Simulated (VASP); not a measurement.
# SiC in VASP: single point with PBE+D4

Aim: the single point of SiC with PBE+D4.

Everything below comes from runs of VASP 6.6.1. Logs are shortened: lines on timing, memory, paths and dates and some standing lists are left out, and cuts for length are marked.

## (1) The cell of the first run

The cell holds a slab with vacuum, 2 atoms: a = 3.118 Å, b = 3.118 Å, c = 21.936 Å, α = 90.00°, β = 90.00°, γ = 120.00°.

## (2) Single point, PBE+D4

INCAR

```
SYSTEM = SiC
ALGO     = Normal         ! electronic algorithm
DIPOL    = 0.5 0.5 0.673
EDIFF    = 1E-6           ! SCF threshold, eV
ENCUT    = 520            ! plane-wave cutoff, eV
GGA      = PE             ! functional
GGA_COMPAT= .False.      
IDIPOL   = 3            
ISIF     = 2              ! what is computed and relaxed
ISMEAR   = 0              ! smearing method
IVDW     = 13             ! dispersion correction
LASPH    = .True.         ! aspherical terms in the spheres
LCHARG   = .False.        ! write CHGCAR
LDIPOL   = .True.       
LREAL    = .False.        ! projectors in reciprocal space
LWAVE    = .False.        ! write WAVECAR
NBANDS   = 11             ! bands
NELM     = 120            ! most SCF steps
NELMDL   = -8           
PREC     = Accurate       ! precision mode
SIGMA    = 0.04           ! smearing width, eV
```

KPOINTS

```
k-points
0
Gamma
  12 12 1
  0 0 0
```

POSCAR

```
SiC
1.0
    3.1178586998      0.0000000000      0.0000000000
   -1.5589293499      2.7001448395      0.0000000000
    0.0000000000      0.0000000000     21.9356160951
Si C
1 1
Direct
    0.6666666667      0.3333333333      0.6728718813
    0.0000000000      1.0000000000      0.6736687431
```

Potentials or basis: VASP PAW PBE potentials, release 64 (Si, C).

The run is started by

```
$ cat potpaw_PBE.64/Si/POTCAR potpaw_PBE.64/C/POTCAR > POTCAR
$ mpirun -np 1 vasp_std > vasp.out
```

OUTCAR:

```text
SYSTEM = SiC
   EDIFF = 1E-6
   ENCUT = 520
   GGA = PE
   ISIF = 2
   ISMEAR = 0
   IVDW = 13
   LASPH = .True.
   LREAL = .False.
   NELM = 120
   NELMDL = -8
   PREC = Accurate

 ion  position               nearest neighbor table
   1  0.667  0.333  0.673-   2 1.80   2 1.80   2 1.80
   2  0.000  0.000  0.674-   1 1.80   1 1.80   1 1.80

  LATTYP: Found a hexagonal cell.
 ALAT       =     3.1178586998
 C/A-ratio  =     7.0354747303

  Lattice vectors:

 A1 = (   3.1178586998,   0.0000000000,   0.0000000000)
 A2 = (  -1.5589293499,   2.7001448395,   0.0000000000)
 A3 = (   0.0000000000,   0.0000000000,  21.9356160951)

Analysis of symmetry for initial positions (statically):
=====================================================================
 Subroutine PRICEL returns:
 Original cell was already a primitive cell.

 Routine SETGRP: Setting up the symmetry group for a
 hexagonal supercell.

 Subroutine GETGRP returns: Found  6 space group operations
 (whereof  6 operations were pure point group operations)
 out of a pool of 24 trial point group operations.

The static configuration has the point symmetry C_3v.

Analysis of symmetry for dynamics (positions and initial velocities):
=====================================================================
 Subroutine PRICEL returns:
 Original cell was already a primitive cell.

 Routine SETGRP: Setting up the symmetry group for a
 hexagonal supercell.

 Subroutine GETGRP returns: Found  6 space group operations
 (whereof  6 operations were pure point group operations)
 out of a pool of 24 trial point group operations.

The dynamic configuration has the point symmetry C_3v.

 Subroutine INISYM returns: Found  6 space group operations
 (whereof  6 operations are pure point group operations),
 and found     1 'primitive' translations

----------------------------------------------------------------------------------------

                                     Primitive cell

  volume of cell :     184.6687

  direct lattice vectors                    reciprocal lattice vectors
     3.117858700  0.000000000  0.000000000     0.320732944  0.185175252  0.000000000
    -1.558929350  2.700144840  0.000000000     0.000000000  0.370350503  0.000000000
     0.000000000  0.000000000 21.935616095     0.000000000  0.000000000  0.045587960

  length of vectors
     3.117858700  3.117858700 21.935616095     0.370350503  0.370350503  0.045587960

  position of ions in fractional coordinates (direct lattice)
     0.666666667  0.333333333  0.672871881
     0.000000000  0.000000000  0.673668743

  ion indices of the primitive-cell ions
   primitive index   ion index
                 1           1
                 2           2

----------------------------------------------------------------------------------------

 KPOINTS: k-points

Automatic generation of k-mesh.
 Grid dimensions read from file:
 generate k-points for:   12   12    1

 Generating k-lattice:

  Cartesian coordinates                     Fractional coordinates (reciprocal lattice)
     0.026727745  0.015431271  0.000000000     0.083333333 -0.000000000  0.000000000
     0.000000000  0.030862542  0.000000000     0.000000000  0.083333333  0.000000000
     0.000000000  0.000000000  0.045587960     0.000000000  0.000000000  1.000000000

  Length of vectors
     0.030862542  0.030862542  0.045587960

  Shift w.r.t. Gamma in fractional coordinates (k-lattice)
     0.000000000  0.000000000  0.000000000

 Subroutine IBZKPT returns following result:
 ===========================================

 Found     19 irreducible k-points:

 Following reciprocal coordinates:
            Coordinates               Weight
  0.000000  0.000000  0.000000      1.000000
  0.083333  0.000000  0.000000      6.000000
  0.166667  0.000000  0.000000      6.000000
  0.250000  0.000000  0.000000      6.000000
  0.333333  0.000000  0.000000      6.000000
  0.416667  0.000000  0.000000      6.000000
[... 11 lines left out ...]
  0.333333  0.250000  0.000000     12.000000
  0.333333  0.333333  0.000000      2.000000
   k-points           NKPTS =     19   k-points in BZ     NKDIM =     19   number of bands    NBANDS=     11
   number of dos      NEDOS =    301   number of ions     NIONS =      2
   total plane-waves  NPLWV =  96768
   dimension x,y,z NGX =    24 NGY =   24 NGZ =  168
   dimension x,y,z NGXF=    48 NGYF=   48 NGZF=  336
   ions per type =               1   1
   NGX,Y,Z   is equivalent  to a cutoff of  12.80, 12.80, 12.73 a.u.
   NGXF,Y,Z  is equivalent  to a cutoff of  25.59, 25.59, 25.46 a.u.
 SYSTEM =  SiC
   PREC   = accura    normal or accurate (medium, high low for compatibility)
   ISTART =      0    job   : 0-new  1-cont  2-samecut
   ICHARG =      2    charge: 1-file 2-atom 10-const
   ISPIN  =      1    spin polarized calculation?
   LNONCOLLINEAR =      F non collinear calculations
   LSORBIT =      F    spin-orbit coupling
   LASPH  =      T    aspherical Exc in radial PAW
   ENCUT  =  520.0 eV  38.22 Ry    6.18 a.u.   5.80  5.80 40.79*2*pi/ulx,y,z
   NELM   =    120;   NELMIN=  2; NELMDL= -8     # of ELM steps
   EDIFF  = 0.1E-05   stopping-criterion for ELM
   LREAL  =      F    real-space projection
   EDIFFG = 0.1E-04   stopping-criterion for IOM
   NSW    =      0    number of steps for IOM
   IBRION =     -1    ionic relax: 0-MD 1-quasi-New 2-CG
   NFREE  =      0    steps in history (QN), initial steepest desc. (CG)
   ISIF   =      2    stress and relaxation
   ISYM   =      2    0-nonsym 1-usesym 2-fastsym
   POTIM  = 0.5000    time-step for ionic-motion
   TEBEG  =    0.0;   TEEND  =   0.0 temperature during run
   PSTRESS=    0.0 pullay stress
   NELECT =       8.0000    total number of electrons
   NUPDOWN=      -1.0000    fix difference up-down
   EMIN   =  10.00;   EMAX   =-10.00  energy-range for DOS
   EFERMI =   0.00;   METHOD = LEGACY
   ISMEAR =     0;   SIGMA  =   0.04  broadening in eV -4-tet -1-fermi 0-gaus
   EFERMI_NEDOS =   21; number of points for ismear=-14 and -15
   IALGO  =     38    algorithm
   IMIX   =      4    mixing-type and parameters
     AMIX     =   0.40;   BMIX     =  1.00
     AMIX_MAG =   1.60;   BMIX_MAG =  1.00
  volume/ion in A,a.u.               =      92.33       623.10
  Fermi-wavevector in a.u.,A,eV,Ry     =   0.574964  1.086524  4.497857  0.330583
  Thomas-Fermi vector in A             =   1.616866
   LORBIT       =      0    0 simple, 1 ext, 2 COOP (PROOUT), +10 PAW based schemes
   GGA     = PE    functional components
   LHFCALC =     F    Hartree Fock is set to
   AEXX    =    0.0000 exact exchange contribution
   IVDW    =    13    specifies the selected vdW correction
   LEPSILON=     F    determine dielectric tensor
   LRPA    =     F    only Hartree local field effects (RPA)
 non-spin polarized calculation
 Gauss-broadening in eV      SIGMA  =   0.04
  energy-cutoff  :      520.00
  volume of cell :      184.67
 maximum number of plane-waves:      5006
 NGX is ok and might be reduce to    24
   NGX = 11   NGY = 11   NGZ = 81

 dipolmoment           0.000000      0.000000     -0.000000 electrons x Angstroem

 number of electron       8.0000000 magnetization

 dipolmoment           0.000000      0.000000      0.004007 electrons x Angstroem

 Free energy of the ion-electron system (eV)
  ---------------------------------------------------
  ext. energy  EPLUGINS =         0.00000000
  ---------------------------------------------------
  free energy    TOTEN  =       -14.04714285 eV

  energy without entropy =      -14.04714285  energy(sigma->0) =      -14.04714285

 E-fermi :  -3.3239     XC(G=0):  -1.9844

 val. band max:       -3.5462162481   @ k =   0.3333   0.3333   0.0000
 cond. band min:      -1.0652499416   @ k =   0.3333   0.3333   0.0000
 fundamental gap:      2.4809663064
 Fermi energy:        -3.3239474954

 k-point     1 :       0.0000    0.0000    0.0000
  band No.  band energies     occupation
      1     -17.1483      2.00000
      2      -7.2535      2.00000
      3      -4.9082      2.00000
      4      -4.9082      2.00000
      5      -0.5211      0.00000
      6       1.1812      0.00000
      7       1.5030      0.00000
      8       2.0962      0.00000
      9       2.2888      0.00000
     10       3.2783      0.00000
     11       3.8079      0.00000

 k-point     2 :       0.0833    0.0000    0.0000
  band No.  band energies     occupation
      1     -17.0359      2.00000
      2      -7.1358      2.00000
      3      -5.4114      2.00000
      4      -5.0422      2.00000
      5      -0.3258      0.00000
      6       1.3094      0.00000
      7       1.6522      0.00000
      8       2.2638      0.00000
      9       2.4167      0.00000
     10       3.3426      0.00000
     11       3.7016      0.00000

 k-point     3 :       0.1667    0.0000    0.0000
  band No.  band energies     occupation
      1     -16.7028      2.00000
      2      -6.7865      2.00000
      3      -6.6097      2.00000
      4      -5.3741      2.00000
      5       0.1116      0.00000
      6       1.6638      0.00000
      7       2.0446      0.00000
      8       2.4165      0.00000
      9       2.7566      0.00000
     10       3.1866      0.00000
     11       3.8446      0.00000
[... 197 lines left out ...]
 k-point    18 :       0.3333    0.2500    0.0000
  band No.  band energies     occupation
      1     -13.9027      2.00000
      2     -10.8120      2.00000
      3      -8.6790      2.00000
      4      -3.8113      2.00000
      5      -0.8848      0.00000
      6       3.0702      0.00000
      7       3.7296      0.00000
      8       4.7146      0.00000
      9       6.4102      0.00000
     10       6.6358      0.00000
     11       6.9367      0.00000

 k-point    19 :       0.3333    0.3333    0.0000
  band No.  band energies     occupation
      1     -13.6769      2.00000
      2     -10.8173      2.00000
      3      -9.1430      2.00000
      4      -3.5462      2.00000
      5      -1.0652      0.00000
      6       3.3350      0.00000
      7       3.5598      0.00000
      8       5.1583      0.00000
      9       6.8883      0.00000
     10       7.8056      0.00000
     11       7.9157      0.00000

------------------------ aborting loop because EDIFF is reached ----------------------------------------

 vacuum level on the upper side and lower side of the slab       (xc-potential included)         0.033        -0.051

  DFT-D4 for vdW energy calculation

  Edisp (eV):   -0.32336

  FORCE on cell =-STRESS in cart. coord.  units (eV):
  Direction    XX          YY          ZZ          XY          YZ          ZX
  --------------------------------------------------------------------------------------
  -------------------------------------------------------------------------------------
  Total      -0.01130    -0.01130    -0.00829    -0.00000     0.00000    -0.00000
  in kB      -0.09802    -0.09802    -0.07194    -0.00000     0.00000    -0.00000
  external pressure =       -0.09 kB  Pullay stress =        0.00 kB

 VOLUME and BASIS-vectors are now :
 -----------------------------------------------------------------------------
  energy-cutoff  :      520.00
  volume of cell :      184.67
      direct lattice vectors                 reciprocal lattice vectors
     3.117858700  0.000000000  0.000000000     0.320732944  0.185175252  0.000000000
    -1.558929350  2.700144840  0.000000000     0.000000000  0.370350503  0.000000000
     0.000000000  0.000000000 21.935616095     0.000000000  0.000000000  0.045587960

 POSITION                                       TOTAL-FORCE (eV/Angst)
 -----------------------------------------------------------------------------------
      1.55893      0.90005     14.75986        -0.000000      0.000000      0.100520
      0.00000      0.00000     14.77734         0.000000     -0.000000     -0.100520
 -----------------------------------------------------------------------------------
    total drift:                                0.000000      0.000000      0.000041

  FREE ENERGIE OF THE ION-ELECTRON SYSTEM (eV)
  ---------------------------------------------------
  free  energy   TOTEN  =       -14.3705076460 eV

  energy  without entropy=      -14.3705076460  energy(sigma->0) =      -14.37050765

 vacuum level on the upper side and lower side of the slab         1.525         1.439
```

Run time: 74 s. Hardware: 1 thread of Intel Xeon 8259CL, shared host; peak memory 0.3 GiB.

What came out:

```yaml
Free_energy: -14.3705 eV
Largest_force: 0.101 eV/Å
Band_gap_on_the_k_mesh: 2.48 eV
Dispersion_energy_per_atom: -0.162 eV
```

Forces on the atoms (eV/Å):
```
Si   0.000  0.000  0.101
C    0.000  0.000 -0.101
```

Levels at points of the mesh, in eV from the valence-band top:
```
           k point  band 1  band 2  band 3  band 4  band 5  band 6  band 7  band 8  band 9
(0.00, 0.00, 0.00)  -13.60   -3.71   -1.36   -1.36    3.03    4.73    5.05    5.64    5.83
(0.50, 0.00, 0.00)  -10.71   -7.84   -2.87   -0.69    2.49    3.72    7.94    9.05    9.37
```
